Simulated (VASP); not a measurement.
# CdC2 (I4/mmm) in VASP: relaxation of cell and atoms with LDA

Aim: the relaxation of cell and atoms of CdC2 with LDA.

Everything below comes from runs of VASP 6.6.1. Logs are shortened: lines on timing, memory, paths and dates and some standing lists are left out, and cuts for length are marked.

### 1 The cell of the first run

It takes space group I4/mmm (No. 139, tetragonal). Conventional cell: a = 4.099 Å, b = 4.099 Å, c = 5.387 Å, α = 90.00°, β = 90.00°, γ = 90.00°. Cd (site symmetry 4/mmm) has 2 C at 2.07 Å within 2.7 Å. C (site symmetry 4mm) has 1 C at 1.24 Å within 1.7 Å.

### 2 Relaxation of cell and atoms, LDA, target pressure 20 GPa, at which the enthalpy is minimised

INCAR reads:

```
ALGO = Normal
EDIFF = 1E-7
EDIFFG = -0.001
ENCUT = 700
GGA = CA
GGA_COMPAT = False
IBRION = 2
ISIF = 3
ISMEAR = 0
LASPH = True
LCHARG = False
LREAL = False
LWAVE = False
NELM = 120
NELMIN = 4
NSW = 80
PREC = Accurate
PSTRESS = 200.0
SIGMA = 0.01
```

KPOINTS reads:

```
k-points
0
Gamma
  8 8 8
```

POSCAR reads:

```
CdC2
1.0
   -2.0493738123      2.0493738123      2.6934398983
    2.0493738123     -2.0493738123      2.6934398983
    2.0493738123      2.0493738123     -2.6934398983
Cd C
1 2
Direct
    0.0000000000      0.0000000000      0.0000000000
    0.6148719649      0.6148719649      0.0000000000
    0.3851280351      0.3851280351      0.0000000000
```

Potentials or basis: VASP PAW LDA potentials, release 64 (Cd_sv_GW, C).

The run is started by

```bash
> cat potpaw_LDA.64/Cd_sv_GW/POTCAR potpaw_LDA.64/C/POTCAR > POTCAR
> mpirun -np 1 vasp_std > vasp.out
```

OUTCAR:

```text
EDIFF = 1E-7
   EDIFFG = -0.001
   ENCUT = 700
   GGA = CA
   IBRION = 2
   ISIF = 3
   ISMEAR = 0
   LASPH = True
   LREAL = False
   NELM = 120
   NELMIN = 4
   NSW = 80
   PREC = Accurate
   PSTRESS = 200.0

 ion  position               nearest neighbor table
   1  0.000  0.000  0.000-   2 2.07   3 2.07
   2  0.615  0.615  0.000-   3 1.24   1 2.07
   3  0.385  0.385  0.000-   2 1.24   1 2.07

  LATTYP: Found a body centered tetragonal cell.
 ALAT       =     4.0987476246
 C/A-ratio  =     1.3142745760

  Lattice vectors:

 A1 = (  -2.0493738123,   2.0493738123,   2.6934398983)
 A2 = (   2.0493738123,  -2.0493738123,   2.6934398983)
 A3 = (   2.0493738123,   2.0493738123,  -2.6934398983)

Analysis of symmetry for initial positions (statically):
=====================================================================
 Subroutine PRICEL returns:
 Original cell was already a primitive cell.

 Routine SETGRP: Setting up the symmetry group for a
 body centered tetragonal supercell.

 Subroutine GETGRP returns: Found 16 space group operations
 (whereof 16 operations were pure point group operations)
 out of a pool of 16 trial point group operations.

The static configuration has the point symmetry D_4h.

Analysis of symmetry for dynamics (positions and initial velocities):
=====================================================================
 Subroutine PRICEL returns:
 Original cell was already a primitive cell.

 Routine SETGRP: Setting up the symmetry group for a
 body centered tetragonal supercell.

 Subroutine GETGRP returns: Found 16 space group operations
 (whereof 16 operations were pure point group operations)
 out of a pool of 16 trial point group operations.

The dynamic configuration has the point symmetry D_4h.

 Subroutine INISYM returns: Found 16 space group operations
 (whereof 16 operations are pure point group operations),
 and found     1 'primitive' translations

----------------------------------------------------------------------------------------

                                     Primitive cell

  volume of cell :      45.2491

  direct lattice vectors                    reciprocal lattice vectors
    -2.049373812  2.049373812  2.693439898     0.000000000  0.243976964  0.185636219
     2.049373812 -2.049373812  2.693439898     0.243976964  0.000000000  0.185636219
     2.049373812  2.049373812 -2.693439898     0.243976964  0.243976964  0.000000000

  length of vectors
     3.956574848  3.956574848  3.956574848     0.306570652  0.306570652  0.345035531

  position of ions in fractional coordinates (direct lattice)
[... 74 lines left out ...]
   ICHARG =      2    charge: 1-file 2-atom 10-const
   ISPIN  =      1    spin polarized calculation?
   LNONCOLLINEAR =      F non collinear calculations
   LSORBIT =      F    spin-orbit coupling
   LASPH  =      T    aspherical Exc in radial PAW
   ENCUT  =  700.0 eV  51.45 Ry    7.17 a.u.   8.54  8.54  8.54*2*pi/ulx,y,z
   NELM   =    120;   NELMIN=  4; NELMDL= -5     # of ELM steps
   EDIFF  = 0.1E-06   stopping-criterion for ELM
   LREAL  =      F    real-space projection
   EDIFFG = -.1E-02   stopping-criterion for IOM
   NSW    =     80    number of steps for IOM
   IBRION =      2    ionic relax: 0-MD 1-quasi-New 2-CG
   NFREE  =      1    steps in history (QN), initial steepest desc. (CG)
   ISIF   =      3    stress and relaxation
   ISYM   =      2    0-nonsym 1-usesym 2-fastsym
   POTIM  = 0.5000    time-step for ionic-motion
   TEBEG  =    0.0;   TEEND  =   0.0 temperature during run
   PSTRESS=  200.0 pullay stress
   NELECT =      28.0000    total number of electrons
   NUPDOWN=      -1.0000    fix difference up-down
   EMIN   =  10.00;   EMAX   =-10.00  energy-range for DOS
   EFERMI =   0.00;   METHOD = LEGACY
   ISMEAR =     0;   SIGMA  =   0.01  broadening in eV -4-tet -1-fermi 0-gaus
   EFERMI_NEDOS =   21; number of points for ismear=-14 and -15
   IALGO  =     38    algorithm
   IMIX   =      4    mixing-type and parameters
     AMIX     =   0.40;   BMIX     =  1.00
     AMIX_MAG =   1.60;   BMIX_MAG =  1.00
  volume/ion in A,a.u.               =      15.08       101.79
  Fermi-wavevector in a.u.,A,eV,Ry     =   1.395054  2.636269 26.479320  1.946175
  Thomas-Fermi vector in A             =   2.518543
   LORBIT       =      0    0 simple, 1 ext, 2 COOP (PROOUT), +10 PAW based schemes
   GGA     = CA    functional components
   LHFCALC =     F    Hartree Fock is set to
   AEXX    =    0.0000 exact exchange contribution
   IVDW    =     0    specifies the selected vdW correction
   LEPSILON=     F    determine dielectric tensor
   LRPA    =     F    only Hartree local field effects (RPA)
 conjugate gradient relaxation of ions
 non-spin polarized calculation
 Gauss-broadening in eV      SIGMA  =   0.01
  energy-cutoff  :      700.00
  volume of cell :       45.25
 maximum number of plane-waves:      1927
 NGX is ok and might be reduce to    36
   NGX = 17   NGY = 17   NGZ = 17

--------------------------------------- Ionic step        1  -------------------------------------------

 number of electron      27.9999997 magnetization

 Free energy of the ion-electron system (eV)
  ---------------------------------------------------
  ext. energy  EPLUGINS =         0.00000000
  ---------------------------------------------------
  free energy    TOTEN  =       -18.29181132 eV

  energy without entropy =      -18.29181132  energy(sigma->0) =      -18.29181132

 E-fermi :   2.5965     XC(G=0): -10.5800

 val. band max:        2.3768996736   @ k =  -0.2500   0.2500   0.2500
 cond. band min:       5.6275126385   @ k =   0.5000   0.0000  -0.0000
 fundamental gap:      3.2506129649
 Fermi energy:         2.5964698067

 k-point     1 :       0.0000    0.0000    0.0000
  band No.  band energies     occupation
      1     -98.1901      2.00000
      2     -59.5828      2.00000
      3     -59.5828      2.00000
      4     -59.5484      2.00000
      5     -10.9667      2.00000
      6      -5.7715      2.00000
[... 607 lines left out ...]
  energy  without entropy=      -17.9991382803  energy(sigma->0) =      -17.99913828

  enthalpy is  TOTEN    =       -13.0200603300 eV   P V=        4.9790779503

[... ionic steps 4 to 30 ...]

--------------------------------------- Ionic step       31  -------------------------------------------

 number of electron      27.9999996 magnetization

------------------------ aborting loop because EDIFF is reached ----------------------------------------
[... 73 lines left out ...]
--------------------------------------- Ionic step       33  -------------------------------------------

 number of electron      27.9999996 magnetization

 Free energy of the ion-electron system (eV)
  ---------------------------------------------------
  ext. energy  EPLUGINS =         0.00000000
  ---------------------------------------------------
  free energy    TOTEN  =       -17.81933043 eV

  energy without entropy =      -17.81933043  energy(sigma->0) =      -17.81933043

 E-fermi :   6.3528     XC(G=0): -12.0529

 val. band max:        6.0089505417   @ k =  -0.2500   0.3750   0.2500
 cond. band min:       7.9653199029   @ k =   0.5000   0.5000  -0.0000
 fundamental gap:      1.9563693612
 Fermi energy:         6.3527619569

 k-point     1 :       0.0000    0.0000    0.0000
  band No.  band energies     occupation
      1     -95.4353      2.00000
      2     -56.8570      2.00000
      3     -56.8570      2.00000
      4     -56.7963      2.00000
      5      -9.6351      2.00000
      6      -3.3370      2.00000
[... 529 lines left out ...]
  energy  without entropy=      -17.8193304324  energy(sigma->0) =      -17.81933043

  enthalpy is  TOTEN    =       -13.4801367954 eV   P V=        4.3391936371

 reached required accuracy - stopping structural energy minimisation
```

CONTCAR:

```text
CdC2
   1.00000000000000
    -1.7822787958619892    1.7822787958619892    2.7357622083539885
     1.7822787958619892   -1.7822787958619892    2.7357622083539885
     1.7822787958619892    1.7822787958619892   -2.7357622083539885
  Cd              C
     1     2
Direct
     0.0000000000000000    0.0000000000000000    0.0000000000000000
     0.6133394751651264    0.6133394751651264    0.0000000000000000
     0.3866605248348735    0.3866605248348735    0.0000000000000000

  0.00000000E+00  0.00000000E+00  0.00000000E+00
  0.00000000E+00  0.00000000E+00  0.00000000E+00
  0.00000000E+00  0.00000000E+00  0.00000000E+00
```

Run time: 28 min. Hardware: 1 thread of Intel Xeon Platinum 8375C at 2.90GHz (Ice Lake), shared host; peak memory 0.25 GiB.

What came out:

| Property | Result |
| --- | --- |
| Free energy | -17.8193 eV |
| Relaxed volume | 11.59 Å³/atom |
| Relaxed cell | a = 3.720 Å, b = 3.720 Å, c = 3.720 Å, α = 122.74°, β = 122.74°, γ = 85.31° |
| Space group after relaxing (to 0.1 Å) | I4/mmm (No. 139) |
| Energy change on relaxing (the run minimises the enthalpy) | +157.5 meV/atom |
| Ionic steps | 33 |
| Pressure after relaxing | 20.0 GPa |
| Band gap on the k mesh | 1.96 eV (least direct gap 2.94 eV) |

Step by step:
```csv
step,energy change (eV),largest force (eV/Å),pressure (GPa),volume (Å³)
1,0.0000,0.0529,0.19,45.25
2,1.6123,8.1746,60.30,34.10
3,0.2927,3.3074,19.80,39.89
4,0.7006,5.2960,23.12,36.03
5,0.4060,1.9965,20.52,37.68
6,0.3991,1.5016,20.55,36.43
7,0.5491,0.8452,23.73,34.31
8,0.5810,0.7818,24.43,34.05
9,0.4801,0.9792,22.58,34.76
10,0.5029,0.4823,23.01,34.57
11,0.4105,0.5943,16.91,35.30
12,0.4509,0.0831,19.81,34.94
13,0.4519,0.0719,19.88,34.93
14,0.4513,0.0235,19.82,34.94
15,0.4509,0.1433,19.76,34.94
16,0.4513,0.0986,19.63,34.93
17,0.4526,0.0171,19.29,34.92
18,0.4558,0.0110,19.42,34.90
19,0.4655,0.0090,19.74,34.82
20,0.4853,0.0487,20.39,34.66
21,0.4716,0.0197,19.95,34.77
22,0.4712,0.0198,19.95,34.77
23,0.4684,0.0141,19.84,34.79
24,0.4709,0.0186,19.91,34.77
25,0.4712,0.0024,19.93,34.77
26,0.4714,0.0121,19.91,34.77
27,0.4721,0.0049,19.97,34.76
28,0.4726,0.0008,20.02,34.76
29,0.4725,0.0000,20.02,34.76
30,0.4723,0.0024,20.00,34.76
31,0.4724,0.0012,19.99,34.76
32,0.4725,0.0003,20.00,34.76
33,0.4725,0.0001,20.00,34.76
```

Final structure:
```xyz
3
Lattice="-1.7823 1.7823 2.7358 1.7823 -1.7823 2.7358 1.7823 1.7823 -2.7358" Properties=species:S:1:pos:R:3 pbc="T T T"
Cd    0.0000    0.0000    0.0000
C     0.0000    0.0000    3.3559
C     0.0000    0.0000    2.1156
```

Caveat: the cell is relaxed towards a set pressure, so the run minimises the enthalpy, not the energy; the volume moved by over 15 % at a fixed basis, so the end points are rough. A k mesh can miss the band edges.
